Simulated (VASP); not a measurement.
# TaS2 (v_r2.a) in VASP: single point with PBEsol+D3(BJ)

Aim: the single point of TaS2 (v_r2.a) with PBEsol+D3(BJ).

Everything below comes from runs of VASP 6.6.1. Logs are shortened: lines on timing, memory, paths and dates and some standing lists are left out, and cuts for length are marked.

## (1) The cell of the first run

The cell holds a slab with vacuum, 3 atoms: a = 3.228 Å, b = 3.228 Å, c = 24.520 Å, α = 90.00°, β = 90.00°, γ = 120.00°.

## (2) Single point, PBEsol+D3(BJ)

Input file INCAR:

```
SYSTEM = TaS2
PREC = Accurate
ENCUT = 400
EDIFF = 1E-6
ISMEAR = 0
SIGMA = 0.04
LREAL = .FALSE.
LASPH = .TRUE.
NELM = 120
ALGO = Normal
ISIF = 2
LWAVE = .FALSE.
LCHARG = .TRUE.
LDIPOL = .TRUE.
IDIPOL = 3
DIPOL = 0.5 0.5 0.368
GGA = PS
IVDW = 12
LELF = .TRUE.
LVHAR = .TRUE.
LVACPOTAV = .TRUE.
NBANDS = 18
GGA_COMPAT = .FALSE.
NELMDL = -8
```

Input file KPOINTS:

```
Automatic mesh
0
G
  12 12 1
  0 0 0
```

Input file POSCAR:

```
TaS2
1.0
    3.2277828047      0.0000000000      0.0000000000
   -1.6138914023      2.7953419068      0.0000000000
    0.0000000000      0.0000000000     24.5200000000
S Ta
2 1
Direct
    0.6666666667      0.3333333333      0.3041032155
    0.6666666667      0.3333333333      0.4326713237
    0.3333333333      0.6666666667      0.3687121482
```

Potentials or basis: VASP PAW PBE potentials, release 64 (S, Ta_pv).

Run with:

```
cat potpaw_PBE.64/S/POTCAR potpaw_PBE.64/Ta_pv/POTCAR > POTCAR
mpirun -np 1 vasp_std > vasp.out
```

OUTCAR:

```text
SYSTEM = TaS2
   PREC = Accurate
   ENCUT = 400
   EDIFF = 1E-6
   ISMEAR = 0
   LREAL = .FALSE.
   LASPH = .TRUE.
   NELM = 120
   ISIF = 2
   GGA = PS
   IVDW = 12
   NELMDL = -8
 IVDW          = 12

 ion  position               nearest neighbor table
   1  0.667  0.333  0.304-   3 2.45   3 2.45   3 2.45
   2  0.667  0.333  0.433-   3 2.44   3 2.44   3 2.44
   3  0.333  0.667  0.369-   2 2.44   2 2.44   2 2.44   1 2.45   1 2.45   1 2.45

  LATTYP: Found a hexagonal cell.
 ALAT       =     3.2277828047
 C/A-ratio  =     7.5965458284

  Lattice vectors:

 A1 = (   3.2277828047,   0.0000000000,   0.0000000000)
 A2 = (  -1.6138914023,   2.7953419068,   0.0000000000)
 A3 = (   0.0000000000,   0.0000000000,  24.5200000000)

Analysis of symmetry for initial positions (statically):
=====================================================================
 Subroutine PRICEL returns:
 Original cell was already a primitive cell.

 Routine SETGRP: Setting up the symmetry group for a
 hexagonal supercell.

 Subroutine GETGRP returns: Found  6 space group operations
 (whereof  6 operations were pure point group operations)
 out of a pool of 24 trial point group operations.

The static configuration has the point symmetry C_3v.

Analysis of symmetry for dynamics (positions and initial velocities):
=====================================================================
 Subroutine PRICEL returns:
 Original cell was already a primitive cell.

 Routine SETGRP: Setting up the symmetry group for a
 hexagonal supercell.

 Subroutine GETGRP returns: Found  6 space group operations
 (whereof  6 operations were pure point group operations)
 out of a pool of 24 trial point group operations.

The dynamic configuration has the point symmetry C_3v.

 Subroutine INISYM returns: Found  6 space group operations
 (whereof  6 operations are pure point group operations),
 and found     1 'primitive' translations

----------------------------------------------------------------------------------------

                                     Primitive cell

  volume of cell :     221.2380

  direct lattice vectors                    reciprocal lattice vectors
     3.227782805  0.000000000  0.000000000     0.309810189  0.178868996  0.000000000
    -1.613891402  2.795341907  0.000000000     0.000000000  0.357737992  0.000000000
     0.000000000  0.000000000 24.520000000     0.000000000  0.000000000  0.040783034

  length of vectors
     3.227782805  3.227782805 24.520000000     0.357737992  0.357737992  0.040783034

  position of ions in fractional coordinates (direct lattice)
     0.666666667  0.333333333  0.304103215
     0.666666667  0.333333333  0.432671324
     0.333333333  0.666666667  0.368712148

  ion indices of the primitive-cell ions
   primitive index   ion index
                 1           1
                 2           2
                 3           3

----------------------------------------------------------------------------------------

 KPOINTS: Automatic mesh

Automatic generation of k-mesh.
 Grid dimensions read from file:
 generate k-points for:   12   12    1

 Generating k-lattice:

  Cartesian coordinates                     Fractional coordinates (reciprocal lattice)
     0.025817516  0.014905750  0.000000000     0.083333333 -0.000000000  0.000000000
     0.000000000  0.029811499  0.000000000     0.000000000  0.083333333  0.000000000
     0.000000000  0.000000000  0.040783034     0.000000000  0.000000000  1.000000000

  Length of vectors
     0.029811499  0.029811499  0.040783034

  Shift w.r.t. Gamma in fractional coordinates (k-lattice)
     0.000000000  0.000000000  0.000000000

 Subroutine IBZKPT returns following result:
 ===========================================

 Found     19 irreducible k-points:

 Following reciprocal coordinates:
            Coordinates               Weight
  0.000000  0.000000  0.000000      1.000000
  0.083333  0.000000  0.000000      6.000000
  0.166667  0.000000  0.000000      6.000000
  0.250000 -0.000000  0.000000      6.000000
  0.333333 -0.000000  0.000000      6.000000
  0.416667  0.000000  0.000000      6.000000
[... 11 lines left out ...]
  0.333333  0.250000  0.000000     12.000000
  0.333333  0.333333  0.000000      2.000000
   k-points           NKPTS =     19   k-points in BZ     NKDIM =     19   number of bands    NBANDS=     18
   number of dos      NEDOS =    301   number of ions     NIONS =      3
   total plane-waves  NPLWV =  92160
   dimension x,y,z NGX =    24 NGY =   24 NGZ =  160
   dimension x,y,z NGXF=    48 NGYF=   48 NGZF=  320
   ions per type =               2   1
   NGX,Y,Z   is equivalent  to a cutoff of  12.36, 12.36, 10.85 a.u.
   NGXF,Y,Z  is equivalent  to a cutoff of  24.72, 24.72, 21.70 a.u.
 SYSTEM =  TaS2
   PREC   = accura    normal or accurate (medium, high low for compatibility)
   ISTART =      0    job   : 0-new  1-cont  2-samecut
   ICHARG =      2    charge: 1-file 2-atom 10-const
   ISPIN  =      1    spin polarized calculation?
   LNONCOLLINEAR =      F non collinear calculations
   LSORBIT =      F    spin-orbit coupling
   LASPH  =      T    aspherical Exc in radial PAW
   ENCUT  =  400.0 eV  29.40 Ry    5.42 a.u.   5.26  5.26 39.99*2*pi/ulx,y,z
   NELM   =    120;   NELMIN=  2; NELMDL= -8     # of ELM steps
   EDIFF  = 0.1E-05   stopping-criterion for ELM
   LREAL  =      F    real-space projection
   EDIFFG = 0.1E-04   stopping-criterion for IOM
   NSW    =      0    number of steps for IOM
   IBRION =     -1    ionic relax: 0-MD 1-quasi-New 2-CG
   NFREE  =      0    steps in history (QN), initial steepest desc. (CG)
   ISIF   =      2    stress and relaxation
   ISYM   =      2    0-nonsym 1-usesym 2-fastsym
   POTIM  = 0.5000    time-step for ionic-motion
   TEBEG  =    0.0;   TEEND  =   0.0 temperature during run
   PSTRESS=    0.0 pullay stress
   NELECT =      23.0000    total number of electrons
   NUPDOWN=      -1.0000    fix difference up-down
   EMIN   =  10.00;   EMAX   =-10.00  energy-range for DOS
   EFERMI =   0.00;   METHOD = LEGACY
   ISMEAR =     0;   SIGMA  =   0.04  broadening in eV -4-tet -1-fermi 0-gaus
   EFERMI_NEDOS =   21; number of points for ismear=-14 and -15
   IALGO  =     38    algorithm
   IMIX   =      4    mixing-type and parameters
     AMIX     =   0.40;   BMIX     =  1.00
     AMIX_MAG =   1.60;   BMIX_MAG =  1.00
  volume/ion in A,a.u.               =      73.75       497.66
  Fermi-wavevector in a.u.,A,eV,Ry     =   0.769776  1.454665  8.062196  0.592555
  Thomas-Fermi vector in A             =   1.870837
   LORBIT       =      0    0 simple, 1 ext, 2 COOP (PROOUT), +10 PAW based schemes
   GGA     = PS    functional components
   LHFCALC =     F    Hartree Fock is set to
   AEXX    =    0.0000 exact exchange contribution
   IVDW    =    12    specifies the selected vdW correction
   LEPSILON=     F    determine dielectric tensor
   LRPA    =     F    only Hartree local field effects (RPA)
 non-spin polarized calculation
 Gauss-broadening in eV      SIGMA  =   0.04
  energy-cutoff  :      400.00
  volume of cell :      221.24
 maximum number of plane-waves:      4042
 NGX is ok and might be reduce to    24
   NGX = 11   NGY = 11   NGZ = 79

 dipolmoment           0.000000      0.000000      0.000328 electrons x Angstroem

 number of electron      23.0000005 magnetization

 dipolmoment           0.000000      0.000000     -0.001919 electrons x Angstroem

 Free energy of the ion-electron system (eV)
  ---------------------------------------------------
  ext. energy  EPLUGINS =         0.00000000
  ---------------------------------------------------
  free energy    TOTEN  =       -24.54856238 eV

  energy without entropy =      -24.54651506  energy(sigma->0) =      -24.54753872

 E-fermi :  -3.2079     XC(G=0):  -3.0974

 val. band max:       -3.2365196905   @ k =   0.1667   0.1667   0.0000
 cond. band min:      -3.0690187481   @ k =   0.3333   0.1667   0.0000
 fundamental gap:      0.1675009424
 Fermi energy:        -3.2078903581

 k-point     1 :       0.0000    0.0000    0.0000
  band No.  band energies     occupation
      1     -37.4221      2.00000
      2     -37.2264      2.00000
      3     -37.2264      2.00000
      4     -17.4141      2.00000
      5     -15.7788      2.00000
      6      -9.0364      2.00000
[... 10 lines left out ...]
     17       1.9586      0.00000
     18       2.4874      0.00000

 k-point     2 :       0.0833    0.0000    0.0000
  band No.  band energies     occupation
      1     -37.4165      2.00000
      2     -37.2558      2.00000
      3     -37.2330      2.00000
      4     -17.3008      2.00000
      5     -15.7430      2.00000
      6      -8.9002      2.00000
[... 10 lines left out ...]
     17       2.3624      0.00000
     18       2.6265      0.00000

 k-point     3 :       0.1667    0.0000    0.0000
  band No.  band energies     occupation
      1     -37.4012      2.00000
      2     -37.3353      2.00000
      3     -37.2511      2.00000
      4     -16.9799      2.00000
      5     -15.6415      2.00000
      6      -8.5314      2.00000
[... 10 lines left out ...]
     17       2.9170      0.00000
     18       3.0212      0.00000

 k-point     4 :       0.2500   -0.0000    0.0000
  band No.  band energies     occupation
      1     -37.4419      2.00000
      2     -37.3801      2.00000
      3     -37.2757      2.00000
      4     -16.5076      2.00000
      5     -15.4930      2.00000
      6      -8.1469      2.00000
[... 270 lines left out ...]
      4     -15.3912      2.00000
      5     -15.1241      2.00000
      6      -8.3533      2.00000
[... 10 lines left out ...]
     17       4.1990      0.00000
     18       5.1625      0.00000

 k-point    18 :       0.3333    0.2500    0.0000
  band No.  band energies     occupation
      1     -37.5765      2.00000
      2     -37.4476      2.00000
      3     -37.3300      2.00000
      4     -15.1557      2.00000
      5     -15.0358      2.00000
      6      -8.3231      2.00000
[... 10 lines left out ...]
     17       3.7299      0.00000
     18       5.0343      0.00000

 k-point    19 :       0.3333    0.3333    0.0000
  band No.  band energies     occupation
      1     -37.5444      2.00000
      2     -37.4974      2.00000
      3     -37.3271      2.00000
      4     -15.0739      2.00000
      5     -14.9941      2.00000
      6      -8.3830      2.00000
[... 10 lines left out ...]
     17       3.9937      0.00000
     18       4.4584      0.00000

------------------------ aborting loop because EDIFF is reached ----------------------------------------

 Edisp (eV)   -0.73671

 E8    (eV) :    -0.5016

  FORCE on cell =-STRESS in cart. coord.  units (eV):
  Direction    XX          YY          ZZ          XY          YZ          ZX
  --------------------------------------------------------------------------------------
  -------------------------------------------------------------------------------------
  Total       1.49783     1.49783     0.12115     0.00000     0.00000     0.00000
  in kB      10.84708    10.84708     0.87732     0.00000     0.00000     0.00000
  external pressure =        7.52 kB  Pullay stress =        0.00 kB

 VOLUME and BASIS-vectors are now :
 -----------------------------------------------------------------------------
  energy-cutoff  :      400.00
  volume of cell :      221.24
      direct lattice vectors                 reciprocal lattice vectors
     3.227782805  0.000000000  0.000000000     0.309810189  0.178868996  0.000000000
    -1.613891402  2.795341907  0.000000000     0.000000000  0.357737992  0.000000000
     0.000000000  0.000000000 24.520000000     0.000000000  0.000000000  0.040783034

 POSITION                                       TOTAL-FORCE (eV/Angst)
 -----------------------------------------------------------------------------------
      1.61389      0.93178      7.45661         0.000000     -0.000000      0.055752
      1.61389      0.93178     10.60910        -0.000000     -0.000000      0.150483
     -0.00000      1.86356      9.04082        -0.000000      0.000000     -0.206235
 -----------------------------------------------------------------------------------
    total drift:                               -0.000000      0.000000     -0.000489

  FREE ENERGIE OF THE ION-ELECTRON SYSTEM (eV)
  ---------------------------------------------------
  free  energy   TOTEN  =       -25.2852705201 eV

  energy  without entropy=      -25.2832232013  energy(sigma->0) =      -25.28424686

 vacuum level on the upper side and lower side of the slab         2.702         2.740
```

It took 3 min on 1 thread of AMD EPYC 7R13, shared host; peak memory 0.26 GiB.

Results:

- Free energy: -25.2853 eV
- Largest force: 0.206 eV/Å
- Dispersion energy per atom: -0.246 eV

Forces on the atoms (eV/Å):
```
S    0.000  0.000  0.056
S    0.000  0.000  0.150
Ta   0.000  0.000 -0.206
```

Caveat: the PAW data sets were made with another functional, which shifts forces and pressure a little; spin-orbit coupling is left out, which moves the levels of the heavy elements.
